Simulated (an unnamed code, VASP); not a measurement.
Two plane-wave programs on Ta3Sb

```xyz
8
Lattice="5.2650 0.0000 0.0000 0.0000 5.2650 0.0000 0.0000 0.0000 5.2650" Properties=species:S:1:pos:R:3 pbc="T T T"
Ta    1.3162    0.0000    2.6325
Ta    2.6325    3.9487    0.0000
Ta    3.9487    0.0000    2.6325
Ta    2.6325    1.3162    0.0000
Ta    0.0000    2.6325    3.9487
Ta    0.0000    2.6325    1.3162
Sb    0.0000    0.0000    0.0000
Sb    2.6325    2.6325    2.6325
```

Alike in both runs: task relaxation of cell and atoms; functional LDA; k mesh 8 × 8 × 8; occupations gaussian, width 0.1 eV; no spin polarisation.

|  | VASP | unnamed code |
| --- | --- | --- |
| version | VASP 6.6.1 | unnamed code |
| potentials or method | VASP PAW LDA potentials, release 64 (Ta_pv, Sb) | scalar-relativistic, plane waves, PAW |
| plane-wave cutoff (eV) | 600 | 420 |
| valence electrons in the cell | 76 | 108 |

The unnamed code gave:

| Item | Value |
| --- | --- |
| gap on the k mesh at the Fermi level, each at its own relaxed structure (eV) | none |
| relaxed volume (Å³/atom) | 17.58 |
| relaxed length of the cell vector where the two differ most in proportion (Å) | 5.200 |

Task: Estimate VASP's values.

Result: gap on the k mesh at the Fermi level, each at its own relaxed structure (eV): none; relaxed volume (Å³/atom): 17.67; relaxed length of the cell vector where the two differ most in proportion (Å): 5.209.

LDA's correlation is that of Perdew and Zunger in VASP and of Perdew and Wang (1992) in the unnamed code. A gap of «none» marks a metal or a gap that the smearing closes. VASP's potentials hold 76 valence electrons a cell and the unnamed code's 108, so a difference there can come from the potentials and not from the codes.

Neither program's run includes spin-orbit coupling.

How long it took:

|  | VASP | unnamed code |
| --- | --- | --- |
| wall time | not given | 222 s |
| run on | 1 core | 1 thread |
| processor | Intel Xeon 6975P-C (Granite Rapids) | Intel Xeon at 2.5 GHz (Skylake/Cascade Lake) |
| launch command | `mpirun -np 1 vasp_std > vasp.out` | `dft run input.yaml --threads 1 --pin off --max-ram 3072MiB --backend cpu --events-out ev --progress --plain --runs-dir out` |

Each run was timed once on a shared host, so it is rough. The unnamed code's time covers its whole relaxation, of 6 steps. The unnamed code was a development build. These times show the scale of the cost.
